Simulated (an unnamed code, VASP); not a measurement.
# Ga4SbAs3: VASP beside the unnamed code

File POSCAR:

```
Ga4SbAs3
1.0
    4.0941651626      0.0000000000      0.0000000000
    0.0000000000      8.1866380325      0.0000000000
    0.0000000000      0.0000000000      5.7732668314
As Ga Sb
3 4 1
Direct
    0.0000000000      0.2420996401      0.0001723685
    0.5000000000      0.0000000000      0.5007149643
    0.0000000000      0.7579003599      0.0001723685
    0.5000000000      0.2369364711      0.7585944110
    0.0000000000      0.0000000000      0.2585455791
    0.5000000000      0.7630635289      0.7585944110
    0.0000000000      0.5000000000      0.2235126200
    0.5000000000      0.5000000000      0.4996932774
```

Contents of INCAR.step1:

```
PREC = Accurate
ENCUT = 520
ISMEAR = -1
SIGMA = 0.02
LREAL = False
LASPH = True
NELM = 80
NBANDS = 46
GGA = PE
ALGO = Normal
EDIFF = 1E-4
LWAVE = True
LCHARG = False
```

Contents of INCAR.step2:

```
PREC = Accurate
ENCUT = 520
EDIFF = 1E-7
ISMEAR = -1
SIGMA = 0.02
LREAL = False
LASPH = True
NELM = 80
ALGO = Normal
ISIF = 2
LWAVE = False
LCHARG = True
METAGGA = R2SCAN
LMIXTAU = True
LELF = True
LVHAR = True
NBANDS = 46
ISTART = 1
```

Contents of KPOINTS:

```
Automatic mesh
0
Gamma
  6 4 4
```

Input for the unnamed code:

```yaml
crystal:
  lattice:
    - [4.0941651626, 0.0, 0.0]
    - [0.0, 8.1866380325, 0.0]
    - [0.0, 0.0, 5.7732668314]
  atoms:
    - { symbol: As, position: [0.0, 0.2420996401, 0.0001723685] }
    - { symbol: Ga, position: [0.5, 0.2369364711, 0.758594411] }
    - { symbol: As, position: [0.5, 0.0, 0.5007149643] }
    - { symbol: Ga, position: [0.0, 0.0, 0.2585455791] }
    - { symbol: As, position: [0.0, 0.7579003599, 0.0001723685] }
    - { symbol: Ga, position: [0.5, 0.7630635289, 0.758594411] }
    - { symbol: Sb, position: [0.5, 0.5, 0.4996932774] }
    - { symbol: Ga, position: [0.0, 0.5, 0.22351262] }
kpoints:
  mp_grid: { grid: [6, 4, 4] }
  band_path:
    path:
      - [0.0, 0.0, 0.0]
      - [0.5, 0.0, 0.0]
      - [0.5, 0.5, 0.0]
      - [0.0, 0.5, 0.0]
      - [0.0, 0.0, 0.5]
      - [0.5, 0.0, 0.5]
      - [0.5, 0.5, 0.5]
      - [0.0, 0.5, 0.5]
    npoints: 1
hamiltonian:
  xc: r2scan
scf:
  occupations: { method: fermi_dirac, width: 0.02 }
  n_extra_bands: 6
output:
  forces: true
  stress: true
  eigenvalues: true
  write_density: true
  write_potential: true
  elf: true
  volumetric_format: npy
```

Alike in both runs: task single point; functional r2SCAN; k mesh 6 × 4 × 4; occupations fermi-dirac, width 0.02 eV; no spin polarisation.

|  | VASP | unnamed code |
| --- | --- | --- |
| version | VASP 6.6.1 | unnamed code |
| potentials or method | VASP PAW PBE potentials, release 64 (As, Ga_d, Sb) | plane waves, PAW |
| plane-wave cutoff (eV) | 520 | 500 |
| valence electrons in the cell | 72 | 112 |

The unnamed code gave:

* pressure (GPa): 0.0

Task: Estimate VASP's values.

Result: Pressure (GPa): 0.1.

VASP's potentials were made for PBE, not for r2SCAN. With one functional, cell and mesh, what is left measures potentials, basis and numerics. VASP's potentials hold 72 valence electrons a cell and the unnamed code's 112, so a difference there can come from the potentials and not from the codes.

Neither program's run includes spin-orbit coupling.

Cost of the runs:

- unnamed code: 22 s of wall time on 4 threads of an Intel Xeon Platinum 8488C (Sapphire Rapids), started by `dft run input.yaml --threads 4 --pin off --max-ram 6451MiB --backend cpu --events-out ev --progress --plain --runs-dir out`.

Each time is that of a single run on a host shared with other jobs, which can slow it. A time includes anything else that the run computed. The unnamed code was a development build.
